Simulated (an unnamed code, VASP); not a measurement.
## Ti3Al: VASP beside the unnamed code

```
CELL_PARAMETERS angstrom
0.00000 3.14765 3.14765
3.14765 0.00000 3.14765
3.14765 3.14765 0.00000
ATOMIC_POSITIONS crystal
Ti 0.75000 0.75000 0.75000
Ti 0.25000 0.25000 0.25000
Ti 0.00000 0.00000 0.00000
Al 0.50000 0.50000 0.50000
```

Alike in both runs: functional LDA; k mesh 6 × 6 × 6; occupations gaussian, width 0.1 eV; no spin polarisation.

The unnamed code relaxed the structure, and its values are those at the end. VASP's run is a single point on that final structure, the one shown.

|  | VASP | unnamed code |
| --- | --- | --- |
| version | VASP 6.6.1 | unnamed code |
| potentials or method | VASP PAW LDA potentials, release 64 (Ti_sv, Al), cutoff 520 eV | scalar-relativistic, plane waves, PAW |
| valence electrons in the cell | 39 | 39 |

```csv
,VASP,unnamed code,unnamed code less VASP
gap on the k mesh at the Fermi level (eV),none,none,-
pressure (GPa),0.0,0.0,-0.03
```

LDA's correlation is that of Perdew and Zunger in VASP and of Perdew and Wang (1992) in the unnamed code. A gap of «none» marks a metal or a gap that the smearing closes.

Cost of the runs:

- unnamed code: 1.9 s of wall time on 4 threads of an Intel Xeon 6975P-C (Granite Rapids), started by `dft run input.yaml --threads 4 --pin off --max-ram 10240MiB --backend cpu --events-out ev --progress --plain --runs-dir out`.

Each run was timed once on a shared host, so it is rough. The unnamed code's time covers its whole relaxation, of 5 steps. The unnamed code was a development build.
